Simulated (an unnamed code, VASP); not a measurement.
## One calculation of In2Sb, two programs

```
In Sb
1.0
     5.37922    0.06659   -0.08910
    -2.63195    4.52466    0.03323
    -0.11133   -0.01633    6.76761
In Sb
4 2
Direct
  0.64815 0.32173 0.25926
  0.34089 0.68898 0.74894
  0.00396 0.98279 0.50438
  0.99984 0.01260 0.98713
  0.67098 0.35240 0.74902
  0.33594 0.65778 0.26271
```

Change from the starting cell: kmesh displaced: [1, 1, 1] Gamma-centred.

Alike in both runs: task single point; functional PBEsol; k mesh 1 × 1 × 1; occupations gaussian, width 0.1 eV; no spin polarisation.

|  | VASP | unnamed code |
| --- | --- | --- |
| version | VASP 6.6.1 | unnamed code |
| potentials or method | VASP PAW PBE potentials, release 64 (In_d, Sb), cutoff 520 eV | scalar-relativistic, plane waves, PAW |
| valence electrons in the cell | 62 | 82 |

The unnamed code gave:

```
gap on the k mesh at the Fermi level (eV)                     : 0.23
least direct gap on the mesh (eV)                             : 0.23
pressure (GPa)                                                : 10.3
traceless stress, the component that is largest in VASP (GPa) : -29.91
rms of the force components (eV/Å)                            : 0.441
```

**Question.** Which values does VASP return?

**Answer.** gap on the k mesh at the Fermi level (eV): 0.23; least direct gap on the mesh (eV): 0.23; pressure (GPa): 10.4; traceless stress, the component that is largest in VASP (GPa): -30.08; rms of the force components (eV/Å): 0.444.

VASP's potentials were made for PBE, not for PBEsol. Atom by atom the forces differ by 0.005 eV/Å (rms over components). VASP's potentials hold 62 valence electrons a cell and the unnamed code's 82, so a difference there can come from the potentials and not from the codes.

The k mesh is coarse, so the values compare programs but aren't converged. Neither program's run includes spin-orbit coupling.

Time and hardware:

|  | VASP | unnamed code |
| --- | --- | --- |
| wall time | not given | 0.95 s |
| run on | 1 core | 1 thread |
| processor | Intel Xeon 8259CL | virtual AMD Turin (Zen 5) |
| launch command | `mpirun -np 1 vasp_gam > vasp.out` | `dft run input.yaml --threads 1 --pin off --max-ram 2560MiB --backend cpu --events-out ev --progress --plain --runs-dir out` |

Each time is that of a single run on a host shared with other jobs, which can slow it. A run may also have computed things that aren't shown. The unnamed code was a development build. These times show the scale of the cost.
